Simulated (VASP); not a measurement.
# Mg24NF47 (a cell with a defect) in VASP: single point with PBEsol

Aim: the single point of Mg24NF47 (a cell with a defect) with PBEsol.

Everything below comes from runs of VASP 6.6.1. Logs are shortened: lines on timing, memory, paths and dates and some standing lists are left out, and cuts for length are marked.

## Step 1: The cell of the first run

The cell holds a defect, 72 atoms: a = 9.277 Å, b = 9.277 Å, c = 9.187 Å, α = 90.00°, β = 90.00°, γ = 90.00°.

## Step 2: Single point, PBEsol

File INCAR:

```
SYSTEM = Mg24NF47
  ALGO = Normal
  EDIFF = 1E-6
  ENCUT = 520
  GGA = PS
  GGA_COMPAT = .False.
  ISIF = 2
  ISMEAR = -1
  ISYM = 0
  LASPH = .True.
  LCHARG = .False.
  LREAL = Auto
  LWAVE = .False.
  NBANDS = 233
  NELM = 120
  PREC = Accurate
  SIGMA = 0.05
```

File KPOINTS:

```
Automatic mesh
0
Gamma
  1 1 1
  0.25 0.25 0.25
```

File POSCAR:

```
Mg24NF47
1.0
    9.2770310000      0.0000000000      0.0000000000
    0.0000000000      9.2770310000      0.0000000000
    0.0000000000      0.0000000000      9.1870520000
Mg F N
24 47 1
Direct
    0.9980810000      0.0022920000      0.9996810000
    0.0005830000      0.9998050000      0.3313330000
    0.0005450000      0.9998470000      0.6680150000
    0.9997180000      0.5001910000      0.9996730000
    0.0004150000      0.5004180000      0.3326460000
    0.0004520000      0.5003770000      0.6666680000
    0.5002080000      0.0006780000      0.9996630000
    0.5000110000      0.0000300000      0.3326790000
    0.5000430000      0.9999990000      0.6666380000
    0.4993560000      0.5010060000      0.9996520000
    0.4939150000      0.5064170000      0.3312250000
    0.4939510000      0.5064580000      0.6680500000
    0.2503010000      0.2504810000      0.1659930000
    0.2488060000      0.2498850000      0.4996470000
    0.2503170000      0.2504790000      0.8333060000
    0.2479990000      0.7524030000      0.1656460000
    0.2468340000      0.7536330000      0.4996600000
    0.2480010000      0.7524040000      0.8336960000
    0.7482300000      0.2521660000      0.1669480000
    0.7586980000      0.2418770000      0.4996470000
    0.7482200000      0.2521650000      0.8323740000
    0.7499080000      0.7501010000      0.1660440000
    0.7504900000      0.7515190000      0.4996780000
    0.7499120000      0.7500910000      0.8333280000
    0.1515540000      0.1525360000      0.9996470000
    0.1522030000      0.1518440000      0.3325010000
    0.1521440000      0.1519300000      0.6668220000
    0.1494420000      0.6538380000      0.9996580000
    0.1491450000      0.6545330000      0.3322800000
    0.1491970000      0.6544910000      0.6670570000
    0.6514890000      0.1523690000      0.9996560000
    0.6556150000      0.1460570000      0.3315930000
    0.6555650000      0.1461350000      0.6676990000
    0.6511840000      0.6525000000      0.9996870000
    0.6513280000      0.6523060000      0.3343090000
    0.6513310000      0.6523890000      0.6650650000
    0.3478870000      0.3491960000      0.9996410000
    0.3479870000      0.3490760000      0.3342830000
    0.3480050000      0.3490890000      0.6649930000
    0.3465930000      0.8509730000      0.9996630000
    0.3458610000      0.8513060000      0.3322520000
    0.3459130000      0.8512420000      0.6670880000
    0.8480240000      0.3489250000      0.9996510000
    0.8543840000      0.3448220000      0.3315130000
    0.8544210000      0.3447670000      0.6678140000
    0.8477690000      0.8488390000      0.9996760000
    0.8485050000      0.8481880000      0.3325720000
    0.8484450000      0.8482470000      0.6668020000
    0.1001740000      0.4034760000      0.1660010000
    0.0994250000      0.4033220000      0.4996380000
    0.1002030000      0.4035060000      0.8333360000
    0.0971630000      0.9031330000      0.1650780000
    0.0975180000      0.9028320000      0.4997170000
    0.0971800000      0.9031630000      0.8342380000
    0.5964680000      0.4038700000      0.1650670000
    0.5964840000      0.4038950000      0.8342160000
    0.5969180000      0.9002070000      0.1660470000
    0.5970780000      0.9009260000      0.4996430000
    0.5969460000      0.9002470000      0.8333000000
    0.4025420000      0.0997580000      0.1664370000
    0.4034660000      0.1007530000      0.4996890000
    0.4025440000      0.0997500000      0.8328540000
    0.3990890000      0.6013040000      0.1641940000
    0.3950520000      0.6054920000      0.4996700000
    0.3991340000      0.6013230000      0.8351100000
    0.9010920000      0.0992210000      0.1662510000
    0.9059430000      0.0945000000      0.4996670000
    0.9010650000      0.0992020000      0.8331210000
    0.9006470000      0.5979170000      0.1664400000
    0.8996250000      0.5969060000      0.4996970000
    0.9006590000      0.5979030000      0.8328620000
    0.6024930000      0.3980020000      0.4996240000
```

Potentials or basis: VASP PAW PBE potentials, release 64 (Mg, F, N).

On the command line:

```bash
cat potpaw_PBE.64/Mg/POTCAR potpaw_PBE.64/F/POTCAR potpaw_PBE.64/N/POTCAR > POTCAR
mpirun -np 1 vasp_std > vasp.out
```

OUTCAR:

```text
SYSTEM = Mg24NF47
   EDIFF = 1E-6
   ENCUT = 520
   GGA = PS
   ISIF = 2
   ISMEAR = -1
   ISYM = 0
   LASPH = .True.
   LREAL = Auto
   NELM = 120
   PREC = Accurate

 ion  position               nearest neighbor table
   1  0.998  0.002  1.000-  68 1.99  66 1.99  25 1.99  46 1.99  52 2.00  54 2.00   2 3.05   3 3.05
                            16 3.62  18 3.62  19 3.62  21 3.62  24 3.62  22 3.62  13 3.62  15 3.62
   2  0.001  1.000  0.331-  67 1.98  52 1.98  26 1.99  47 1.99  66 2.00  53 2.00   1 3.05   3 3.09
                            20 3.53  17 3.58  16 3.59  14 3.62  22 3.62  23 3.62  13 3.62  19 3.64
   3  0.001  1.000  0.668-  67 1.98  54 1.98  27 1.99  48 1.99  68 2.00  53 2.00   1 3.05   2 3.09
                            20 3.53  17 3.58  18 3.59  14 3.62  23 3.62  24 3.62  15 3.62  21 3.64
   4  1.000  0.500  1.000-  43 1.99  28 1.99  49 2.00  51 2.00  69 2.00  71 2.00   5 3.06   6 3.06
                            24 3.62  22 3.62  19 3.62  21 3.62  16 3.62  18 3.62  13 3.62  15 3.62
   5  0.000  0.500  0.333-  44 1.98  29 1.99  69 2.00  50 2.00  49 2.00  70 2.01   4 3.06   6 3.07
                            14 3.61  16 3.62  13 3.62  19 3.62  17 3.62  22 3.62  20 3.62  23 3.63
   6  0.000  0.500  0.667-  45 1.98  30 1.99  71 2.00  50 2.00  51 2.00  70 2.01   4 3.06   5 3.07
                            14 3.61  15 3.62  18 3.62  21 3.62  17 3.62  24 3.62  20 3.62  23 3.63
   7  0.500  0.001  1.000-  31 1.99  40 1.99  59 2.00  57 2.00  60 2.00  62 2.00   8 3.06   9 3.06
                            15 3.62  13 3.62  21 3.62  19 3.62  18 3.62  16 3.62  24 3.62  22 3.62
   8  0.500  0.000  0.333-  32 1.98  41 1.99  60 2.00  58 2.00  57 2.00  61 2.01   7 3.06   9 3.07
                            23 3.62  19 3.62  22 3.62  17 3.62  16 3.62  13 3.62  20 3.63  14 3.63
   9  0.500  1.000  0.667-  33 1.98  42 1.99  62 2.00  58 2.00  59 2.00  61 2.01   7 3.06   8 3.07
[... 5 lines left out ...]
  12  0.494  0.506  0.668-  65 1.98  36 1.99  39 1.99  64 2.02  56 2.03  72 2.10  10 3.05  11 3.09
                            18 3.57  17 3.59  24 3.61  15 3.61  23 3.64  14 3.64
  13  0.250  0.250  0.166-  60 1.99  49 1.99  37 2.00  25 2.00  26 2.00  38 2.01  15 3.06  14 3.07
                            11 3.61  10 3.62   7 3.62   2 3.62   5 3.62   4 3.62   8 3.62   1 3.62
  14  0.249  0.250  0.500-  50 1.99  61 1.99  26 2.00  27 2.00  38 2.00  39 2.00  13 3.07  15 3.07
                             6 3.61   5 3.61   2 3.62   3 3.62   8 3.63   9 3.63  11 3.64  12 3.64
  15  0.250  0.250  0.833-  62 1.99  51 1.99  37 2.00  25 2.00  27 2.00  39 2.01  13 3.06  14 3.07
                            12 3.61  10 3.62   7 3.62   3 3.62   6 3.62   4 3.62   9 3.62   1 3.62
  16  0.248  0.752  0.166-  52 1.98  63 1.98  28 2.00  40 2.00  41 2.00  29 2.00  18 3.05  17 3.07
                            11 3.57   2 3.59   1 3.62   5 3.62   8 3.62   7 3.62   4 3.62  10 3.63
  17  0.247  0.754  0.500-  64 1.94  53 1.96  41 2.01  42 2.01  29 2.01  30 2.01  16 3.07  18 3.07
                             2 3.58   3 3.58  12 3.59  11 3.59   9 3.62   8 3.62   5 3.62   6 3.62
  18  0.248  0.752  0.834-  54 1.98  65 1.98  28 2.00  40 2.00  42 2.00  30 2.00  16 3.05  17 3.07
                            12 3.57   3 3.59   1 3.62   6 3.62   9 3.62   7 3.62   4 3.62  10 3.63
  19  0.748  0.252  0.167-  55 1.99  44 2.00  32 2.00  66 2.01  31 2.01  43 2.01  20 3.06  21 3.07
                            10 3.61   8 3.62   5 3.62   4 3.62   7 3.62   1 3.62   2 3.64
  20  0.759  0.242  0.500-  67 1.93  44 2.02  45 2.02  33 2.02  32 2.02  72 2.05  19 3.06  21 3.06
                             3 3.53   2 3.53   5 3.62   6 3.62   8 3.63   9 3.63
  21  0.748  0.252  0.832-  56 1.99  45 2.00  33 2.00  31 2.01  68 2.01  43 2.01  20 3.06  19 3.07
                            10 3.61   9 3.62   6 3.62   7 3.62   4 3.62   1 3.62   3 3.64
  22  0.750  0.750  0.166-  69 1.99  57 1.99  34 2.00  46 2.00  47 2.00  35 2.01  24 3.06  23 3.07
                            11 3.61  10 3.62   2 3.62   4 3.62   8 3.62   7 3.62   5 3.62   1 3.62
  23  0.750  0.752  0.500-  58 1.99  70 1.99  47 2.00  48 2.00  36 2.00  35 2.00  22 3.07  24 3.07
                             9 3.61   8 3.62   3 3.62   2 3.62   5 3.63   6 3.63  12 3.64  11 3.64
  24  0.750  0.750  0.833-  71 1.99  59 1.99  34 2.00  46 2.00  48 2.00  36 2.01  22 3.06  23 3.07
                            12 3.61  10 3.62   4 3.62   3 3.62   9 3.62   7 3.62   1 3.62   6 3.62
  25  0.152  0.153  1.000-   1 1.99  13 2.00  15 2.00
  26  0.152  0.152  0.333-   2 1.99  14 2.00  13 2.00
  27  0.152  0.152  0.667-   3 1.99  14 2.00  15 2.00
  28  0.149  0.654  1.000-   4 1.99  18 2.00  16 2.00
  29  0.149  0.655  0.332-   5 1.99  16 2.00  17 2.01
  30  0.149  0.654  0.667-   6 1.99  18 2.00  17 2.01
[... 40 lines left out ...]
  71  0.901  0.598  0.833-  24 1.99   6 2.00   4 2.00
  72  0.602  0.398  0.500-  20 2.05  11 2.10  12 2.10

IMPORTANT INFORMATION: All symmetrisations will be switched off!
NOSYMM: (Re-)initialisation of all symmetry stuff for point group C_1.

----------------------------------------------------------------------------------------

                                     Primitive cell

  volume of cell :     790.6681

[... 199 lines left out ...]
   ISTART =      0    job   : 0-new  1-cont  2-samecut
   ICHARG =      2    charge: 1-file 2-atom 10-const
   ISPIN  =      1    spin polarized calculation?
   LNONCOLLINEAR =      F non collinear calculations
   LSORBIT =      F    spin-orbit coupling
   LASPH  =      T    aspherical Exc in radial PAW
   ENCUT  =  520.0 eV  38.22 Ry    6.18 a.u.  17.25 17.25 17.08*2*pi/ulx,y,z
   NELM   =    120;   NELMIN=  2; NELMDL= -5     # of ELM steps
   EDIFF  = 0.1E-05   stopping-criterion for ELM
   LREAL  =      T    real-space projection
   EDIFFG = 0.1E-04   stopping-criterion for IOM
   NSW    =      0    number of steps for IOM
   IBRION =     -1    ionic relax: 0-MD 1-quasi-New 2-CG
   NFREE  =      0    steps in history (QN), initial steepest desc. (CG)
   ISIF   =      2    stress and relaxation
   ISYM   =      0    0-nonsym 1-usesym 2-fastsym
   POTIM  = 0.5000    time-step for ionic-motion
   TEBEG  =    0.0;   TEEND  =   0.0 temperature during run
   PSTRESS=    0.0 pullay stress
   NELECT =     382.0000    total number of electrons
   NUPDOWN=      -1.0000    fix difference up-down
   EMIN   =  10.00;   EMAX   =-10.00  energy-range for DOS
   EFERMI =   0.00;   METHOD = LEGACY
   ISMEAR =    -1;   SIGMA  =   0.05  broadening in eV -4-tet -1-fermi 0-gaus
   EFERMI_NEDOS =   21; number of points for ismear=-14 and -15
   IALGO  =     38    algorithm
   IMIX   =      4    mixing-type and parameters
     AMIX     =   0.40;   BMIX     =  1.00
     AMIX_MAG =   1.60;   BMIX_MAG =  1.00
  volume/ion in A,a.u.               =      10.98        74.11
  Fermi-wavevector in a.u.,A,eV,Ry     =   1.284590  2.427523 22.451948  1.650172
  Thomas-Fermi vector in A             =   2.416775
   LORBIT       =      0    0 simple, 1 ext, 2 COOP (PROOUT), +10 PAW based schemes
   GGA     = PS    functional components
   LHFCALC =     F    Hartree Fock is set to
   AEXX    =    0.0000 exact exchange contribution
   IVDW    =     0    specifies the selected vdW correction
   LEPSILON=     F    determine dielectric tensor
   LRPA    =     F    only Hartree local field effects (RPA)
 non-spin polarized calculation
  energy-cutoff  :      520.00
  volume of cell :      790.67
 maximum number of plane-waves:     21286
 NGX is ok and might be reduce to    70
   NGX = 35   NGY = 35   NGZ = 35

 number of electron     381.9999996 magnetization

 Free energy of the ion-electron system (eV)
  ---------------------------------------------------
  ext. energy  EPLUGINS =         0.00000000
  ---------------------------------------------------
  free energy    TOTEN  =      -388.10814804 eV

  energy without entropy =     -388.00402452  energy(sigma->0) =     -388.05608628

 E-fermi :   0.7756     XC(G=0):  -9.9585

 val. band max:        0.7050183474   @ k =  -0.2500  -0.2500   0.2500
 cond. band min:       0.8435011551   @ k =  -0.2500  -0.2500   0.2500
 fundamental gap:      0.1384828077
 Fermi energy:         0.7756254575

 k-point     1 :       0.2500    0.2500    0.2500
  band No.  band energies     occupation
      1     -21.9027      2.00000
      2     -21.7657      2.00000
      3     -21.7169      2.00000
      4     -21.6979      2.00000
      5     -21.6311      2.00000
      6     -21.5802      2.00000
[... 813 lines left out ...]
    202       9.3269      0.00000
    203       9.4425      0.00000
 [bands above 203 left out]

------------------------ aborting loop because EDIFF is reached ----------------------------------------

  FORCE on cell =-STRESS in cart. coord.  units (eV):
  Direction    XX          YY          ZZ          XY          YZ          ZX
  --------------------------------------------------------------------------------------
  -------------------------------------------------------------------------------------
  Total       -0.5164985     -0.5291561     -1.8080966     -2.1894091     -0.0002682      0.0019733
  in kB       -1.0466114     -1.0722603     -3.6638528     -4.4365289     -0.0005434      0.0039987
  external PRESSURE =      -1.9275748 kB  Pullay stress =       0.0000000 kB

 VOLUME and BASIS-vectors are now :
 -----------------------------------------------------------------------------
  energy-cutoff  :      520.00
  volume of cell :      790.67
      direct lattice vectors                 reciprocal lattice vectors
     9.277031000  0.000000000  0.000000000     0.107793108  0.000000000  0.000000000
     0.000000000  9.277031000  0.000000000     0.000000000  0.107793108  0.000000000
     0.000000000  0.000000000  9.187052000     0.000000000  0.000000000  0.108848845

 POSITION                                       TOTAL-FORCE (eV/Angst)
 -----------------------------------------------------------------------------------
      9.25923      0.02126      9.18412         0.002187     -0.005574     -0.000870
      0.00541      9.27522      3.04397        -0.000290     -0.003355      0.000194
      0.00506      9.27561      6.13709         0.001382     -0.004192      0.002387
      9.27441      4.64029      9.18405         0.003037      0.003647     -0.002253
      0.00385      4.64239      3.05604        -0.003092      0.005277      0.007145
      0.00419      4.64201      6.12471        -0.003688      0.005765     -0.005774
[... 64 lines left out ...]
      8.35544      5.54676      7.65155         0.002203     -0.005232      0.001222
      5.58935      3.69228      4.59007         0.056670     -0.057659      0.000459
 -----------------------------------------------------------------------------------
    total drift:                               -0.006978     -0.002349     -0.016453

  FREE ENERGIE OF THE ION-ELECTRON SYSTEM (eV)
  ---------------------------------------------------
  free  energy   TOTEN  =      -388.1081480382 eV

  energy  without entropy=     -388.0040245220  energy(sigma->0) =     -388.05608628
```

It took 49 min on 1 thread of Intel Xeon 8259CL, shared host; peak memory 0.98 GiB.

Results:

```yaml
Free_energy: -388.1081 eV
Pressure: -0.2 GPa
Largest_force: 0.081 eV/Å
Band_gap_on_the_k_mesh: 0.14 eV
```

Forces on the atoms (eV/Å):
```
Mg   0.002 -0.006 -0.001
Mg   0.000 -0.003  0.000
Mg   0.001 -0.004  0.002
Mg   0.003  0.004 -0.002
Mg  -0.003  0.005  0.007
Mg  -0.004  0.006 -0.006
Mg  -0.001 -0.006 -0.001
Mg  -0.002  0.002  0.005
Mg  -0.003  0.002 -0.005
Mg  -0.005  0.008 -0.001
Mg  -0.032  0.034  0.005
Mg  -0.033  0.034 -0.002
Mg  -0.002 -0.002  0.008
Mg   0.017  0.002  0.002
Mg  -0.001  0.001 -0.009
Mg  -0.003  0.003  0.004
Mg  -0.005  0.003  0.003
Mg  -0.002  0.002 -0.006
Mg   0.011 -0.013  0.000
Mg   0.006 -0.010  0.001
Mg   0.012 -0.013 -0.001
Mg  -0.001  0.001  0.007
Mg  -0.003 -0.014  0.001
Mg   0.000  0.002 -0.008
F    0.002  0.004  0.000
F    0.002  0.008  0.000
F    0.003  0.003  0.002
F    0.003 -0.002  0.002
F    0.002 -0.002 -0.003
F    0.001 -0.002  0.003
F   -0.002  0.005  0.001
F    0.004  0.009 -0.007
F    0.004  0.009  0.010
F   -0.004 -0.004  0.000
F   -0.002  0.007 -0.020
F   -0.005  0.001  0.018
F    0.001  0.001  0.000
F   -0.008  0.004 -0.017
F   -0.004  0.004  0.017
F    0.000 -0.003  0.001
F    0.001 -0.001 -0.003
F    0.001  0.002  0.002
F   -0.007 -0.001  0.000
F   -0.010 -0.003 -0.009
F   -0.011 -0.003  0.011
F    0.000  0.000  0.000
F   -0.004 -0.001  0.000
F   -0.001  0.000  0.002
F   -0.002  0.000 -0.002
F    0.000 -0.004 -0.002
F   -0.001 -0.002  0.000
F   -0.001  0.002  0.002
F   -0.001  0.004 -0.003
F   -0.002  0.002  0.000
F    0.000 -0.001  0.023
F    0.000 -0.001 -0.025
F   -0.002  0.004  0.000
F    0.003  0.003  0.000
F    0.002  0.003  0.000
F    0.001  0.002  0.001
F   -0.005 -0.007 -0.003
F    0.003  0.001  0.001
F    0.002 -0.007  0.001
F    0.004 -0.008 -0.003
F    0.003 -0.007  0.000
F    0.002  0.002 -0.002
F   -0.001  0.003 -0.003
F    0.000  0.002  0.001
F    0.002 -0.006  0.001
F    0.011  0.004 -0.002
F    0.002 -0.005  0.001
N    0.057 -0.058  0.000
```

Caveat: the PAW data sets were made with another functional, which shifts forces and pressure a little.
